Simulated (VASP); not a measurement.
# RaSi2 (Fm-3m) in VASP: settings compared

RaSi2 is run at these levels: PBEsol, RPBE; tasks: single point.

All numbers are computed with VASP 6.6.1; they aren't measurements. Logs are shortened: lines on timing, memory, paths and dates and some standing lists are left out, and cuts for length are marked.

## (1) The cell of the first run

Symmetry: Fm-3m, No. 225, cubic system. The conventional cell has a = 7.339 Å, b = 7.339 Å, c = 7.339 Å, α = 90.00°, β = 90.00°, γ = 90.00°. Within 4.2 Å of Ra (site symmetry m-3m) lie 8 Si at 3.18 Å. Si (site symmetry -43m) has 4 Ra at 3.18 Å and 6 Si at 3.67 Å within 4.2 Å.

## (2) Single point, PBEsol (32.94 Å³/atom)

INCAR reads:

```
PREC = Accurate
ENCUT = 500
EDIFF = 1E-6
ISMEAR = 0
SIGMA = 0.05
LREAL = False
LASPH = True
NELM = 120
ALGO = Normal
ISIF = 2
LWAVE = False
LCHARG = False
GGA = PS
NBANDS = 16
GGA_COMPAT = False
```

KPOINTS reads:

```
regular mesh
0
Gamma
  8 8 8
```

POSCAR reads:

```
RaSi2
1.0
    0.0000000000      3.6693115265      3.6693115265
    3.6693115265      0.0000000000      3.6693115265
    3.6693115265      3.6693115265      0.0000000000
Ra Si
1 2
Direct
    0.0000000000      0.0000000000      0.0000000000
    0.2500000000      0.2500000000      0.2500000000
    0.7500000000      0.7500000000      0.7500000000
```

Potentials or basis: VASP PAW PBE potentials, release 64 (Ra_sv, Si).

Command:

```console
$ cat potpaw_PBE.64/Ra_sv/POTCAR potpaw_PBE.64/Si/POTCAR > POTCAR
$ mpirun -np 1 vasp_std > vasp.out
```

OUTCAR:

```text
PREC = Accurate
   ENCUT = 500
   EDIFF = 1E-6
   ISMEAR = 0
   LREAL = False
   LASPH = True
   NELM = 120
   ISIF = 2
   GGA = PS

 ion  position               nearest neighbor table
   1  0.000  0.000  0.000-   3 3.18   3 3.18   3 3.18   2 3.18   3 3.18   2 3.18   2 3.18   2 3.18

   2  0.250  0.250  0.250-   1 3.18   1 3.18   1 3.18   1 3.18
   3  0.750  0.750  0.750-   1 3.18   1 3.18   1 3.18   1 3.18

  LATTYP: Found a face centered cubic cell.
 ALAT       =     7.3386230530

  Lattice vectors:

 A1 = (   0.0000000000,   3.6693115265,   3.6693115265)
 A2 = (   3.6693115265,   0.0000000000,   3.6693115265)
 A3 = (   3.6693115265,   3.6693115265,   0.0000000000)

Analysis of symmetry for initial positions (statically):
=====================================================================
 Subroutine PRICEL returns:
 Original cell was already a primitive cell.

 Routine SETGRP: Setting up the symmetry group for a
 face centered cubic supercell.

 Subroutine GETGRP returns: Found 48 space group operations
 (whereof 48 operations were pure point group operations)
 out of a pool of 48 trial point group operations.

The static configuration has the point symmetry O_h .

Analysis of symmetry for dynamics (positions and initial velocities):
=====================================================================
 Subroutine PRICEL returns:
 Original cell was already a primitive cell.

 Routine SETGRP: Setting up the symmetry group for a
 face centered cubic supercell.

 Subroutine GETGRP returns: Found 48 space group operations
 (whereof 48 operations were pure point group operations)
 out of a pool of 48 trial point group operations.

The dynamic configuration has the point symmetry O_h .

 Subroutine INISYM returns: Found 48 space group operations
 (whereof 48 operations are pure point group operations),
 and found     1 'primitive' translations

----------------------------------------------------------------------------------------

                                     Primitive cell

  volume of cell :      98.8061

  direct lattice vectors                    reciprocal lattice vectors
     0.000000000  3.669311527  3.669311527    -0.136265345  0.136265345  0.136265345
     3.669311527  0.000000000  3.669311527     0.136265345 -0.136265345  0.136265345
     3.669311527  3.669311527  0.000000000     0.136265345  0.136265345 -0.136265345

[... 80 lines left out ...]
   LNONCOLLINEAR =      F non collinear calculations
   LSORBIT =      F    spin-orbit coupling
   LASPH  =      T    aspherical Exc in radial PAW
   ENCUT  =  500.0 eV  36.75 Ry    6.06 a.u.   9.46  9.46  9.46*2*pi/ulx,y,z
   NELM   =    120;   NELMIN=  2; NELMDL= -5     # of ELM steps
   EDIFF  = 0.1E-05   stopping-criterion for ELM
   LREAL  =      F    real-space projection
   EDIFFG = 0.1E-04   stopping-criterion for IOM
   NSW    =      0    number of steps for IOM
   IBRION =     -1    ionic relax: 0-MD 1-quasi-New 2-CG
   NFREE  =      0    steps in history (QN), initial steepest desc. (CG)
   ISIF   =      2    stress and relaxation
   ISYM   =      2    0-nonsym 1-usesym 2-fastsym
   POTIM  = 0.5000    time-step for ionic-motion
   TEBEG  =    0.0;   TEEND  =   0.0 temperature during run
   PSTRESS=    0.0 pullay stress
   NELECT =      18.0000    total number of electrons
   NUPDOWN=      -1.0000    fix difference up-down
   EMIN   =  10.00;   EMAX   =-10.00  energy-range for DOS
[... 5 lines left out ...]
     AMIX     =   0.40;   BMIX     =  1.00
     AMIX_MAG =   1.60;   BMIX_MAG =  1.00
  volume/ion in A,a.u.               =      32.94       222.26
  Fermi-wavevector in a.u.,A,eV,Ry     =   0.928049  1.753759 11.718367  0.861276
  Thomas-Fermi vector in A             =   2.054184
   LORBIT       =      0    0 simple, 1 ext, 2 COOP (PROOUT), +10 PAW based schemes
   GGA     = PS    functional components
   LHFCALC =     F    Hartree Fock is set to
   AEXX    =    0.0000 exact exchange contribution
   IVDW    =     0    specifies the selected vdW correction
   LEPSILON=     F    determine dielectric tensor
   LRPA    =     F    only Hartree local field effects (RPA)
 non-spin polarized calculation
 Gauss-broadening in eV      SIGMA  =   0.05
  energy-cutoff  :      500.00
  volume of cell :       98.81
 maximum number of plane-waves:      2565
 NGX is ok and might be reduce to    40
   NGX = 19   NGY = 19   NGZ = 19

 number of electron      18.0000001 magnetization

 Free energy of the ion-electron system (eV)
  ---------------------------------------------------
  ext. energy  EPLUGINS =         0.00000000
  ---------------------------------------------------
  free energy    TOTEN  =       -10.31287994 eV

  energy without entropy =      -10.30996528  energy(sigma->0) =      -10.31142261

 E-fermi :   3.2882     XC(G=0):  -8.8716

 val. band max:        3.2456953203   @ k =   0.2500   0.1250   0.0000
 cond. band min:       3.2965522479   @ k =  -0.2500   0.1250   0.0000
 fundamental gap:      0.0508569276
 Fermi energy:         3.2882411367

 k-point     1 :       0.0000    0.0000    0.0000
  band No.  band energies     occupation
      1     -25.5012      2.00000
      2      -7.4910      2.00000
      3      -7.4910      2.00000
      4      -7.4910      2.00000
      5      -4.6583      2.00000
      6      -1.8179      2.00000
[... 433 lines left out ...]
      3      -7.7815      2.00000
      4      -7.6042      2.00000
      5      -3.1088      2.00000
      6      -2.3104      2.00000
[... 8 lines left out ...]
     15       9.2665      0.00000
     16       9.5289      0.00000

 [... further k-points ...]

------------------------ aborting loop because EDIFF is reached ----------------------------------------

  FORCE on cell =-STRESS in cart. coord.  units (eV):
  Direction    XX          YY          ZZ          XY          YZ          ZX
  --------------------------------------------------------------------------------------
  -------------------------------------------------------------------------------------
  Total        0.1089236      0.1089236      0.1089236      0.0000000     -0.0000000     -0.0000000
  in kB        1.7662356      1.7662356      1.7662356      0.0000000     -0.0000000     -0.0000000
  external PRESSURE =       1.7662356 kB  Pullay stress =       0.0000000 kB

 VOLUME and BASIS-vectors are now :
 -----------------------------------------------------------------------------
  energy-cutoff  :      500.00
  volume of cell :       98.81
      direct lattice vectors                 reciprocal lattice vectors
     0.000000000  3.669311527  3.669311527    -0.136265345  0.136265345  0.136265345
     3.669311527  0.000000000  3.669311527     0.136265345 -0.136265345  0.136265345
     3.669311527  3.669311527  0.000000000     0.136265345  0.136265345 -0.136265345

 POSITION                                       TOTAL-FORCE (eV/Angst)
 -----------------------------------------------------------------------------------
      0.00000      0.00000      0.00000        -0.000000     -0.000000      0.000000
      1.83466      1.83466      1.83466        -0.000000     -0.000000     -0.000000
      5.50397      5.50397      5.50397         0.000000      0.000000      0.000000
 -----------------------------------------------------------------------------------
    total drift:                               -0.000000      0.000000      0.000000

  FREE ENERGIE OF THE ION-ELECTRON SYSTEM (eV)
  ---------------------------------------------------
  free  energy   TOTEN  =       -10.3128799365 eV

  energy  without entropy=      -10.3099652754  energy(sigma->0) =      -10.31142261
```

It took 44 s on 1 thread of Intel Xeon 8259CL, shared host; peak memory 0.27 GiB.

Results:

```yaml
Free_energy: -10.3129 eV
Pressure: 0.2 GPa
Band_gap_on_the_k_mesh: zero (bands 9 and 10 overlap by 0.40 eV)
```

Levels at points of the mesh, in eV from the Fermi level:
```
           k point  band 7  band 8  band 9  band 10  band 11  band 12
(0.00, 0.00, 0.00)   -1.76   -1.76   -1.76     1.88     1.88     1.88
(0.50, 0.00, 0.00)   -1.11   -1.11    0.07     0.19     0.84     0.84
(0.50, 0.50, 0.00)   -2.74   -0.27   -0.27     1.42     1.42     2.63
```

Caveat: the PAW data sets were made with another functional, which shifts forces and pressure a little; spin-orbit coupling is left out, which moves the levels of the heavy elements.

## (3) Single point, PBEsol (33.11 Å³/atom)

This run uses another cell than the first one, of 33.11 Å³/atom.

INCAR reads:

```
SYSTEM = RaSi2
ALGO     = Normal         ! electronic algorithm
EDIFF    = 1E-6           ! SCF threshold, eV
ENCUT    = 500            ! plane-wave cutoff, eV
GGA      = PS             ! functional
GGA_COMPAT= .FALSE.      
ISIF     = 2              ! what is computed and relaxed
ISMEAR   = 0              ! smearing method
LASPH    = .TRUE.         ! aspherical terms in the spheres
LCHARG   = .TRUE.         ! write CHGCAR
LELF     = .TRUE.         ! ELF
LREAL    = .FALSE.        ! projectors in reciprocal space
LVHAR    = .TRUE.       
LWAVE    = .FALSE.        ! write WAVECAR
NBANDS   = 16             ! bands
NELM     = 120            ! most SCF steps
PREC     = Accurate       ! precision mode
SIGMA    = 0.05           ! smearing width, eV
```

KPOINTS reads:

```
k-points
0
G
  8 8 8
  0 0 0
```

POSCAR reads:

```
RaSi2
1.0
    0.0000000000      3.6757518826      3.6757518826
    3.6757518826      0.0000000000      3.6757518826
    3.6757518826      3.6757518826      0.0000000000
Ra Si
1 2
Direct
    0.0000000000      0.0000000000      0.0000000000
    0.2500000000      0.2500000000      0.2500000000
    0.7500000000      0.7500000000      0.7500000000
```

Potentials or basis: VASP PAW PBE potentials, release 64 (Ra_sv, Si).

Command:

```console
$ cat potpaw_PBE.64/Ra_sv/POTCAR potpaw_PBE.64/Si/POTCAR > POTCAR
$ mpirun -np 1 vasp_std > vasp.out
```

Wall time 52 s (1 thread of Intel Xeon 8259CL, shared host); peak memory 0.27 GiB.

It converged, with:

* Free energy: -10.3132 eV
* Pressure: 0.0 GPa
* Band gap on the k mesh: zero (bands 9 and 10 overlap by 0.40 eV)

Levels at points of the mesh, in eV from the Fermi level:
| k point | band 7 | band 8 | band 9 | band 10 | band 11 | band 12 |
| --- | --- | --- | --- | --- | --- | --- |
| (0.00, 0.00, 0.00) | -1.75 | -1.75 | -1.75 | 1.88 | 1.88 | 1.88 |
| (0.50, 0.00, 0.00) | -1.10 | -1.10 | 0.07 | 0.19 | 0.83 | 0.83 |
| (0.50, 0.50, 0.00) | -2.72 | -0.28 | -0.28 | 1.41 | 1.41 | 2.62 |

Caveat: the PAW data sets were made with another functional, which shifts forces and pressure a little; spin-orbit coupling is left out, which moves the levels of the heavy elements.

## (4) Single point, RPBE

This run uses another cell than the first one, of 33.11 Å³/atom.

INCAR reads:

```
PREC = Accurate
ENCUT = 500
EDIFF = 1E-6
ISMEAR = 0
SIGMA = 0.05
LREAL = False
LASPH = True
NELM = 120
ALGO = Normal
ISIF = 2
LWAVE = False
LCHARG = False
GGA = RP
NBANDS = 16
GGA_COMPAT = False
```

KPOINTS reads:

```
Automatic mesh
0
Gamma
  8 8 8
```

POSCAR is that of step 3.

Command:

```console
$ cat potpaw_PBE.64/Ra_sv/POTCAR potpaw_PBE.64/Si/POTCAR > POTCAR
$ mpirun -np 1 vasp_std > vasp.out
```

Wall time 65 s (1 thread of Intel Xeon 8259CL, shared host); peak memory 0.27 GiB.

Results (log left out):

| Quantity | Value |
| --- | --- |
| Free energy | -8.4404 eV |
| Pressure | 2.8 GPa |
| Band gap on the k mesh | zero (bands 9 and 10 overlap by 0.37 eV) |

Levels at points of the mesh, in eV from the Fermi level:
| k point | band 6 | band 7 | band 8 | band 9 | band 10 | band 11 | band 12 | band 13 |
| --- | --- | --- | --- | --- | --- | --- | --- | --- |
| (0.00, 0.00, 0.00) | -5.16 | -1.76 | -1.76 | -1.76 | 1.86 | 1.86 | 1.86 | 2.98 |
| (0.50, 0.00, 0.00) | -5.39 | -1.10 | -1.10 | 0.08 | 0.22 | 0.79 | 0.79 | 4.11 |
| (0.50, 0.50, 0.00) | -5.44 | -2.68 | -0.31 | -0.31 | 1.40 | 1.40 | 2.58 | 2.84 |

Caveat: the PAW data sets were made with another functional, which shifts forces and pressure a little; spin-orbit coupling is left out, which moves the levels of the heavy elements.

(Continued in part 2 of 3.)

The gap in the log of VASP goes by the Fermi energy; the results here count the filled bands.